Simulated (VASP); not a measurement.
# Ge6Cl in VASP: further runs

Ge6Cl is run at these levels: PBE; tasks: single point.

Everything below comes from runs of VASP 6.6.1. Logs are shortened: lines on timing, memory, paths and dates and some standing lists are left out, and cuts for length are marked.

## 1. The cell of the first run

The cell holds a slab with vacuum, 7 atoms: a = 4.074 Å, b = 5.762 Å, c = 19.524 Å, α = 90.00°, β = 90.00°, γ = 90.00°.

## 2. Single point, PBE

Contents of INCAR:

```
  PREC = Accurate
  ENCUT = 520
  EDIFF = 1E-6
  ISMEAR = 0
  SIGMA = 0.1
  LREAL = False
  LASPH = True
  NELM = 60
  ALGO = Normal
  ISIF = 2
  LWAVE = False
  LCHARG = False
  LDIPOL = True
  IDIPOL = 3
  DIPOL = 0.5 0.5 0.340
  GGA = PE
  NBANDS = 54
```

Contents of KPOINTS:

```
regular mesh
0
Gamma
  7 5 1
```

Contents of POSCAR:

```
Ge6Cl
1.0
    4.0740542216      0.0000000000      0.0000000000
    0.0000000000      5.7615827340      0.0000000000
    0.0000000000      0.0000000000     19.5242196567
Ge Cl
6 1
Direct
    0.5000000000      0.0000000000      0.2048737450
    0.0000000000      0.2500000000      0.2048737450
    0.0000000000      0.5005156580      0.3087424243
    0.5000000000      0.7494843420      0.3087424243
    0.5000000000      0.0069199668      0.4109879830
    0.0000000000      0.2430800332      0.4109879830
    0.5000000000      0.0069199668      0.5274441733
```

Potentials or basis: VASP PAW PBE potentials, release 64 (Ge_d, Cl).

Started as:

```bash
> cat potpaw_PBE.64/Ge_d/POTCAR potpaw_PBE.64/Cl/POTCAR > POTCAR
> mpirun -np 1 vasp_std > vasp.out
```

OUTCAR:

```text
PREC = Accurate
   ENCUT = 520
   EDIFF = 1E-6
   ISMEAR = 0
   LREAL = False
   LASPH = True
   NELM = 60
   ISIF = 2
   GGA = PE

 ion  position               nearest neighbor table
   1  0.500  0.000  0.205-   4 2.49   2 2.49   2 2.49
   2  0.000  0.250  0.205-   3 2.49   1 2.49   1 2.49
   3  0.000  0.501  0.309-   6 2.49   2 2.49   4 2.49   4 2.49
   4  0.500  0.749  0.309-   5 2.49   1 2.49   3 2.49   3 2.49
   5  0.500  0.007  0.411-   7 2.27   6 2.45   6 2.45   4 2.49
   6  0.000  0.243  0.411-   5 2.45   5 2.45   3 2.49
   7  0.500  0.007  0.527-   5 2.27

  LATTYP: Found a simple orthorhombic cell.
 ALAT       =     4.0740542216
 B/A-ratio  =     1.4142135624
 C/A-ratio  =     4.7923318136

  Lattice vectors:

 A1 = (   4.0740542216,   0.0000000000,   0.0000000000)
 A2 = (   0.0000000000,   5.7615827340,   0.0000000000)
 A3 = (   0.0000000000,   0.0000000000,  19.5242196567)

Analysis of symmetry for initial positions (statically):
=====================================================================
 Subroutine PRICEL returns:
 Original cell was already a primitive cell.

 Routine SETGRP: Setting up the symmetry group for a
 simple orthorhombic supercell.

 Subroutine GETGRP returns: Found  2 space group operations
 (whereof  2 operations were pure point group operations)
 out of a pool of  8 trial point group operations.

The static configuration has the point symmetry C_1h.

Analysis of symmetry for dynamics (positions and initial velocities):
=====================================================================
 Subroutine PRICEL returns:
 Original cell was already a primitive cell.

 Routine SETGRP: Setting up the symmetry group for a
 simple orthorhombic supercell.

 Subroutine GETGRP returns: Found  2 space group operations
 (whereof  2 operations were pure point group operations)
 out of a pool of  8 trial point group operations.

The dynamic configuration has the point symmetry C_1h.

 Subroutine INISYM returns: Found  2 space group operations
 (whereof  2 operations are pure point group operations),
 and found     1 'primitive' translations

----------------------------------------------------------------------------------------

                                     Primitive cell

  volume of cell :     458.2920

  direct lattice vectors                    reciprocal lattice vectors
     4.074054222  0.000000000  0.000000000     0.245455742  0.000000000  0.000000000
     0.000000000  5.761582734  0.000000000     0.000000000  0.173563419  0.000000000
     0.000000000  0.000000000 19.524219657     0.000000000  0.000000000  0.051218436

  length of vectors
     4.074054222  5.761582734 19.524219657     0.245455742  0.173563419  0.051218436

  position of ions in fractional coordinates (direct lattice)
     0.500000000  0.000000000  0.204873745
     0.000000000  0.250000000  0.204873745
     0.000000000  0.500515658  0.308742424
     0.500000000  0.749484342  0.308742424
     0.500000000  0.006919967  0.410987983
     0.000000000  0.243080033  0.410987983
     0.500000000  0.006919967  0.527444173

  ion indices of the primitive-cell ions
   primitive index   ion index
                 1           1
                 2           2
                 3           3
                 4           4
                 5           5
                 6           6
                 7           7

----------------------------------------------------------------------------------------

 KPOINTS: regular mesh

Automatic generation of k-mesh.
 Grid dimensions read from file:
 generate k-points for:    7    5    1

 Generating k-lattice:

  Cartesian coordinates                     Fractional coordinates (reciprocal lattice)
     0.035065106  0.000000000  0.000000000     0.142857143  0.000000000  0.000000000
     0.000000000  0.034712684  0.000000000     0.000000000  0.200000000  0.000000000
     0.000000000  0.000000000  0.051218436     0.000000000  0.000000000  1.000000000

  Length of vectors
     0.035065106  0.034712684  0.051218436

  Shift w.r.t. Gamma in fractional coordinates (k-lattice)
     0.000000000  0.000000000  0.000000000

 Subroutine IBZKPT returns following result:
 ===========================================

 Found     12 irreducible k-points:

 Following reciprocal coordinates:
            Coordinates               Weight
  0.000000  0.000000  0.000000      1.000000
  0.142857  0.000000  0.000000      2.000000
  0.285714  0.000000  0.000000      2.000000
  0.428571  0.000000  0.000000      2.000000
  0.000000  0.200000  0.000000      2.000000
  0.142857  0.200000  0.000000      4.000000
  0.285714  0.200000  0.000000      4.000000
  0.428571  0.200000  0.000000      4.000000
  0.000000  0.400000  0.000000      2.000000
  0.142857  0.400000  0.000000      4.000000
  0.285714  0.400000  0.000000      4.000000
  0.428571  0.400000  0.000000      4.000000
   k-points           NKPTS =     12   k-points in BZ     NKDIM =     12   number of bands    NBANDS=     54
   number of dos      NEDOS =    301   number of ions     NIONS =      7
   total plane-waves  NPLWV = 216000
   dimension x,y,z NGX =    30 NGY =   48 NGZ =  150
   dimension x,y,z NGXF=    60 NGYF=   96 NGZF=  300
   ions per type =               6   1
   NGX,Y,Z   is equivalent  to a cutoff of  12.24, 13.85, 12.77 a.u.
   NGXF,Y,Z  is equivalent  to a cutoff of  24.48, 27.70, 25.54 a.u.
 SYSTEM =  unknown system
   PREC   = accura    normal or accurate (medium, high low for compatibility)
   ISTART =      0    job   : 0-new  1-cont  2-samecut
   ICHARG =      2    charge: 1-file 2-atom 10-const
   ISPIN  =      1    spin polarized calculation?
   LNONCOLLINEAR =      F non collinear calculations
   LSORBIT =      F    spin-orbit coupling
   LASPH  =      T    aspherical Exc in radial PAW
   ENCUT  =  520.0 eV  38.22 Ry    6.18 a.u.   7.58 10.71 36.30*2*pi/ulx,y,z
   NELM   =     60;   NELMIN=  2; NELMDL= -5     # of ELM steps
   EDIFF  = 0.1E-05   stopping-criterion for ELM
   LREAL  =      F    real-space projection
   EDIFFG = 0.1E-04   stopping-criterion for IOM
   NSW    =      0    number of steps for IOM
   IBRION =     -1    ionic relax: 0-MD 1-quasi-New 2-CG
   NFREE  =      0    steps in history (QN), initial steepest desc. (CG)
   ISIF   =      2    stress and relaxation
   ISYM   =      2    0-nonsym 1-usesym 2-fastsym
   POTIM  = 0.5000    time-step for ionic-motion
   TEBEG  =    0.0;   TEEND  =   0.0 temperature during run
   PSTRESS=    0.0 pullay stress
   NELECT =      91.0000    total number of electrons
   NUPDOWN=      -1.0000    fix difference up-down
   EMIN   =  10.00;   EMAX   =-10.00  energy-range for DOS
   EFERMI =   0.00;   METHOD = LEGACY
   ISMEAR =     0;   SIGMA  =   0.10  broadening in eV -4-tet -1-fermi 0-gaus
   EFERMI_NEDOS =   21; number of points for ismear=-14 and -15
   IALGO  =     38    algorithm
   IMIX   =      4    mixing-type and parameters
     AMIX     =   0.40;   BMIX     =  1.00
     AMIX_MAG =   1.60;   BMIX_MAG =  1.00
  volume/ion in A,a.u.               =      65.47       441.82
  Fermi-wavevector in a.u.,A,eV,Ry     =   0.955083  1.804846 12.411015  0.912184
  Thomas-Fermi vector in A             =   2.083889
   LORBIT       =      0    0 simple, 1 ext, 2 COOP (PROOUT), +10 PAW based schemes
   GGA     = PE    functional components
   LHFCALC =     F    Hartree Fock is set to
   AEXX    =    0.0000 exact exchange contribution
   IVDW    =     0    specifies the selected vdW correction
   LEPSILON=     F    determine dielectric tensor
   LRPA    =     F    only Hartree local field effects (RPA)
 non-spin polarized calculation
 Gauss-broadening in eV      SIGMA  =   0.10
  energy-cutoff  :      520.00
  volume of cell :      458.29
 maximum number of plane-waves:     12387
   NGX = 15   NGY = 21   NGZ = 73

 dipolmoment           0.000000      0.000000     -0.001340 electrons x Angstroem

 number of electron      90.9999935 magnetization

 dipolmoment           0.000000      0.000000      0.186363 electrons x Angstroem

 Free energy of the ion-electron system (eV)
  ---------------------------------------------------
  ext. energy  EPLUGINS =         0.00000000
  ---------------------------------------------------
  free energy    TOTEN  =       -27.24218037 eV

  energy without entropy =      -27.23524515  energy(sigma->0) =      -27.23871276

 E-fermi :  -1.8651     XC(G=0):  -4.2654

 val. band max:       -1.8781157095   @ k =   0.0000   0.0000   0.0000
 cond. band min:      -1.7747490802   @ k =   0.1429   0.0000   0.0000
 fundamental gap:      0.1033666293
 Fermi energy:        -1.8650545787

 k-point     1 :       0.0000    0.0000    0.0000
  band No.  band energies     occupation
      1     -26.6676      2.00000
      2     -26.6434      2.00000
      3     -26.6415      2.00000
      4     -26.5876      2.00000
      5     -26.5752      2.00000
      6     -26.4347      2.00000
[... 46 lines left out ...]
     53       1.9448      0.00000
     54       2.4687      0.00000

 k-point     2 :       0.1429    0.0000    0.0000
  band No.  band energies     occupation
      1     -26.6668      2.00000
      2     -26.6449      2.00000
      3     -26.6437      2.00000
      4     -26.5875      2.00000
      5     -26.5743      2.00000
      6     -26.4344      2.00000
[... 46 lines left out ...]
     53       1.7712      0.00000
     54       2.1699      0.00000
[... 511 lines left out ...]
     53       2.9984      0.00000
     54       3.4301      0.00000

 k-point    12 :       0.4286    0.4000    0.0000
  band No.  band energies     occupation
      1     -26.6648      2.00000
      2     -26.6483      2.00000
      3     -26.6446      2.00000
      4     -26.5936      2.00000
      5     -26.5753      2.00000
      6     -26.4327      2.00000
[... 46 lines left out ...]
     53       3.0375      0.00000
     54       3.4180      0.00000

------------------------ aborting loop because EDIFF is reached ----------------------------------------

 vacuum level on the upper side and lower side of the slab       (xc-potential included)         0.601        -0.797

  FORCE on cell =-STRESS in cart. coord.  units (eV):
  Direction    XX          YY          ZZ          XY          YZ          ZX
  --------------------------------------------------------------------------------------
  -------------------------------------------------------------------------------------
  Total        1.9997714      1.5423370     -0.3899301      0.0000000      0.3077158      0.0000000
  in kB        6.9911504      5.3919714     -1.3631860      0.0000000      1.0757667      0.0000000
  external PRESSURE =       3.6733119 kB  Pullay stress =       0.0000000 kB

 VOLUME and BASIS-vectors are now :
 -----------------------------------------------------------------------------
  energy-cutoff  :      520.00
  volume of cell :      458.29
      direct lattice vectors                 reciprocal lattice vectors
     4.074054222  0.000000000  0.000000000     0.245455742  0.000000000  0.000000000
     0.000000000  5.761582734  0.000000000     0.000000000  0.173563419  0.000000000
     0.000000000  0.000000000 19.524219657     0.000000000  0.000000000  0.051218436

 POSITION                                       TOTAL-FORCE (eV/Angst)
 -----------------------------------------------------------------------------------
      2.03703      0.00000      4.00000         0.000000     -0.040559     -0.314407
      0.00000      1.44040      4.00000         0.000000     -0.252743      0.506261
      0.00000      2.88376      6.02795         0.000000     -0.000279      0.058621
      2.03703      4.31822      6.02795         0.000000     -0.161704     -0.284551
      2.03703      0.03987      8.02422         0.000000      0.645234      0.643837
      0.00000      1.40053      8.02422         0.000000      0.335790     -0.598407
      2.03703      0.03987     10.29794         0.000000     -0.525740     -0.011354
 -----------------------------------------------------------------------------------
    total drift:                                0.000000      0.000144     -0.002526

  FREE ENERGIE OF THE ION-ELECTRON SYSTEM (eV)
  ---------------------------------------------------
  free  energy   TOTEN  =       -27.2421803718 eV

  energy  without entropy=      -27.2352451518  energy(sigma->0) =      -27.23871276

 vacuum level on the upper side and lower side of the slab         3.966         2.525
```

Run time: 17 min. Hardware: 1 thread of AMD EPYC 7R43 (Zen 3), shared host; peak memory 0.56 GiB.

Results:

- Free energy: -27.2422 eV
- Largest force: 0.912 eV/Å
- Band gap on the k mesh: zero (an odd number of electrons rules out a gap without spin polarisation)

Forces on the atoms (eV/Å):
```
Ge   0.000 -0.041 -0.314
Ge   0.000 -0.253  0.506
Ge   0.000  0.000  0.059
Ge   0.000 -0.162 -0.285
Ge   0.000  0.645  0.644
Ge   0.000  0.336 -0.598
Cl   0.000 -0.526 -0.011
```

Caveat: an odd number of electrons without spin polarisation forces a metal; a magnetic or distorted state may lie lower.

(Part 1 of 3 ends here.)

The gap in the log of VASP goes by the Fermi energy; the results here count the filled bands.